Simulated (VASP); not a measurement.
# ZnPd4F3 (P-43m) in VASP: single point with PBE

Aim: the single point of ZnPd4F3 with PBE.

All numbers are computed with VASP 6.6.1; they aren't measurements. Logs are shortened: lines on timing, memory, paths and dates and some standing lists are left out, and cuts for length are marked.

## Step 1: The cell of the first run

It takes space group P-43m (No. 215, cubic). The conventional cell has a = 5.344 Å, b = 5.344 Å, c = 5.344 Å, α = 90.00°, β = 90.00°, γ = 90.00°. Within 3.2 Å of Zn (site symmetry -43m) lie 4 Pd at 2.41 Å. Within 3.0 Å of Pd (site symmetry 3m) lie 3 F at 2.28 Å and 1 Zn at 2.41 Å. Within 3.0 Å of F (site symmetry -42m) lie 4 Pd at 2.28 Å.

The cell was generated, and may not be a known phase.

## Step 2: Single point, PBE

The input, INCAR:

```
PREC = Accurate
ENCUT = 600
EDIFF = 1E-6
ISMEAR = 0
SIGMA = 0.2
LREAL = False
LASPH = True
NELM = 120
ALGO = Normal
ISIF = 2
LWAVE = False
LCHARG = False
GGA = PE
NBANDS = 46
GGA_COMPAT = False
```

The input, KPOINTS:

```
Automatic mesh
0
Gamma
  3 3 3
```

The input, POSCAR:

```
ZnPd4F3
1.0
    5.3440196389      0.0000000000      0.0000000000
    0.0000000000      5.3440196389      0.0000000000
    0.0000000000      0.0000000000      5.3440196389
Zn Pd F
1 4 3
Direct
    0.0000000000      0.0000000000      0.0000000000
    0.7400000553      0.7400000553      0.2599999447
    0.7400000553      0.2599999447      0.7400000553
    0.2599999447      0.7400000553      0.7400000553
    0.2599999447      0.2599999447      0.2599999447
    0.0000000000      0.5000000000      0.5000000000
    0.5000000000      0.5000000000      0.0000000000
    0.5000000000      0.0000000000      0.5000000000
```

Potentials or basis: VASP PAW PBE potentials, release 64 (Zn, Pd, F).

Started as:

```
cat potpaw_PBE.64/Zn/POTCAR potpaw_PBE.64/Pd/POTCAR potpaw_PBE.64/F/POTCAR > POTCAR
mpirun -np 1 vasp_std > vasp.out
```

OUTCAR:

```text
PREC = Accurate
   ENCUT = 600
   EDIFF = 1E-6
   ISMEAR = 0
   LREAL = False
   LASPH = True
   NELM = 120
   ISIF = 2
   GGA = PE

 ion  position               nearest neighbor table
   1  0.000  0.000  0.000-   2 2.41   3 2.41   4 2.41   5 2.41
   2  0.740  0.740  0.260-   6 2.28   7 2.28   8 2.28   1 2.41
   3  0.740  0.260  0.740-   6 2.28   7 2.28   8 2.28   1 2.41
   4  0.260  0.740  0.740-   6 2.28   7 2.28   8 2.28   1 2.41
   5  0.260  0.260  0.260-   6 2.28   7 2.28   8 2.28   1 2.41
   6  0.000  0.500  0.500-   2 2.28   3 2.28   4 2.28   5 2.28
   7  0.500  0.500  0.000-   2 2.28   3 2.28   4 2.28   5 2.28
   8  0.500  0.000  0.500-   2 2.28   3 2.28   4 2.28   5 2.28

  LATTYP: Found a simple cubic cell.
 ALAT       =     5.3440196389

  Lattice vectors:

 A1 = (   5.3440196389,   0.0000000000,   0.0000000000)
 A2 = (   0.0000000000,   5.3440196389,   0.0000000000)
 A3 = (   0.0000000000,   0.0000000000,   5.3440196389)

Analysis of symmetry for initial positions (statically):
=====================================================================
 Subroutine PRICEL returns:
 Original cell was already a primitive cell.

 Routine SETGRP: Setting up the symmetry group for a
 simple cubic supercell.

 Subroutine GETGRP returns: Found 24 space group operations
 (whereof 24 operations were pure point group operations)
 out of a pool of 48 trial point group operations.

The static configuration has the point symmetry T_d .

Analysis of symmetry for dynamics (positions and initial velocities):
=====================================================================
 Subroutine PRICEL returns:
 Original cell was already a primitive cell.

 Routine SETGRP: Setting up the symmetry group for a
 simple cubic supercell.

 Subroutine GETGRP returns: Found 24 space group operations
 (whereof 24 operations were pure point group operations)
 out of a pool of 48 trial point group operations.

The dynamic configuration has the point symmetry T_d .

 Subroutine INISYM returns: Found 24 space group operations
 (whereof 24 operations are pure point group operations),
 and found     1 'primitive' translations

[... 85 lines left out ...]
   EDIFF  = 0.1E-05   stopping-criterion for ELM
   LREAL  =      F    real-space projection
   EDIFFG = 0.1E-04   stopping-criterion for IOM
   NSW    =      0    number of steps for IOM
   IBRION =     -1    ionic relax: 0-MD 1-quasi-New 2-CG
   NFREE  =      0    steps in history (QN), initial steepest desc. (CG)
   ISIF   =      2    stress and relaxation
   ISYM   =      2    0-nonsym 1-usesym 2-fastsym
   POTIM  = 0.5000    time-step for ionic-motion
   TEBEG  =    0.0;   TEEND  =   0.0 temperature during run
   PSTRESS=    0.0 pullay stress
   NELECT =      73.0000    total number of electrons
   NUPDOWN=      -1.0000    fix difference up-down
   EMIN   =  10.00;   EMAX   =-10.00  energy-range for DOS
   EFERMI =   0.00;   METHOD = LEGACY
   ISMEAR =     0;   SIGMA  =   0.20  broadening in eV -4-tet -1-fermi 0-gaus
   EFERMI_NEDOS =   21; number of points for ismear=-14 and -15
   IALGO  =     38    algorithm
   IMIX   =      4    mixing-type and parameters
     AMIX     =   0.40;   BMIX     =  1.00
     AMIX_MAG =   1.60;   BMIX_MAG =  1.00
  volume/ion in A,a.u.               =      19.08       128.74
  Fermi-wavevector in a.u.,A,eV,Ry     =   1.280308  2.419431 22.302509  1.639188
  Thomas-Fermi vector in A             =   2.412743
   LORBIT       =      0    0 simple, 1 ext, 2 COOP (PROOUT), +10 PAW based schemes
   GGA     = PE    functional components
   LHFCALC =     F    Hartree Fock is set to
   AEXX    =    0.0000 exact exchange contribution
   IVDW    =     0    specifies the selected vdW correction
   LEPSILON=     F    determine dielectric tensor
   LRPA    =     F    only Hartree local field effects (RPA)
 non-spin polarized calculation
 Gauss-broadening in eV      SIGMA  =   0.20
  energy-cutoff  :      600.00
  volume of cell :      152.62
 maximum number of plane-waves:      5125
 NGX is ok and might be reduce to    48

 number of electron      73.0000014 magnetization

 Free energy of the ion-electron system (eV)
  ---------------------------------------------------
  ext. energy  EPLUGINS =         0.00000000
  ---------------------------------------------------
  free energy    TOTEN  =       -28.04615888 eV

  energy without entropy =      -27.77860729  energy(sigma->0) =      -27.91238308

 E-fermi :   2.4888     XC(G=0):  -9.6457

 val. band max:        2.4483092911   @ k =   0.3333   0.0000   0.0000
 cond. band min:       2.4974905211   @ k =   0.3333   0.3333   0.0000
 fundamental gap:      0.0491812300
 Fermi energy:         2.4888238980

 k-point     1 :       0.0000    0.0000    0.0000
  band No.  band energies     occupation
      1     -20.7862      2.00000
      2     -20.7226      2.00000
      3     -20.7226      2.00000
      4      -3.6357      2.00000
      5      -3.6357      2.00000
      6      -3.6357      2.00000
[... 185 lines left out ...]
     45       8.9887      0.00000
     46      10.9124      0.00000

------------------------ aborting loop because EDIFF is reached ----------------------------------------

  FORCE on cell =-STRESS in cart. coord.  units (eV):
  Direction    XX          YY          ZZ          XY          YZ          ZX
  --------------------------------------------------------------------------------------
  -------------------------------------------------------------------------------------
  Total        0.2107077      0.2107077      0.2107077      0.0000000      0.0000000      0.0000000
  in kB        2.2120088      2.2120088      2.2120088      0.0000000      0.0000000      0.0000000
  external PRESSURE =       2.2120088 kB  Pullay stress =       0.0000000 kB

 VOLUME and BASIS-vectors are now :
 -----------------------------------------------------------------------------
  energy-cutoff  :      600.00
  volume of cell :      152.62
      direct lattice vectors                 reciprocal lattice vectors
     5.344019639  0.000000000  0.000000000     0.187125061  0.000000000  0.000000000
     0.000000000  5.344019639  0.000000000     0.000000000  0.187125061  0.000000000
     0.000000000  0.000000000  5.344019639     0.000000000  0.000000000  0.187125061

 POSITION                                       TOTAL-FORCE (eV/Angst)
 -----------------------------------------------------------------------------------
      0.00000      0.00000      0.00000        -0.000000      0.000000     -0.000000
      3.95457      3.95457      1.38944        -0.022433     -0.022433      0.022433
      3.95457      1.38944      3.95457        -0.022433      0.022433     -0.022433
      1.38944      3.95457      3.95457         0.022433     -0.022433     -0.022433
      1.38944      1.38944      1.38944         0.022433      0.022433      0.022433
      0.00000      2.67201      2.67201         0.000000     -0.000000      0.000000
      2.67201      2.67201      0.00000         0.000000      0.000000     -0.000000
      2.67201      0.00000      2.67201        -0.000000     -0.000000      0.000000
 -----------------------------------------------------------------------------------
    total drift:                                0.000000      0.000000     -0.000000

  FREE ENERGIE OF THE ION-ELECTRON SYSTEM (eV)
  ---------------------------------------------------
  free  energy   TOTEN  =       -28.0461588777 eV

  energy  without entropy=      -27.7786072903  energy(sigma->0) =      -27.91238308
```

It took 51 s on 1 thread of Intel Xeon 8481C, shared host; peak memory 0.32 GiB.

What came out:

| Item | Value |
| --- | --- |
| Free energy | -28.0462 eV |
| Pressure | 0.2 GPa |
| Largest force | 0.039 eV/Å |
| Band gap on the k mesh | zero (an odd number of electrons rules out a gap without spin polarisation) |

Forces in eV/Å, atoms in the order of the input:
```
Zn   0.000  0.000  0.000
Pd  -0.022 -0.022  0.022
Pd  -0.022  0.022 -0.022
Pd   0.022 -0.022 -0.022
Pd   0.022  0.022  0.022
F    0.000  0.000  0.000
F    0.000  0.000  0.000
F    0.000  0.000  0.000
```

Caveat: the k points lie up to 0.39 Å⁻¹ apart, too coarse for converged energies and pressures of a metal.

The gap in the log of VASP goes by the Fermi energy; the results here count the filled bands.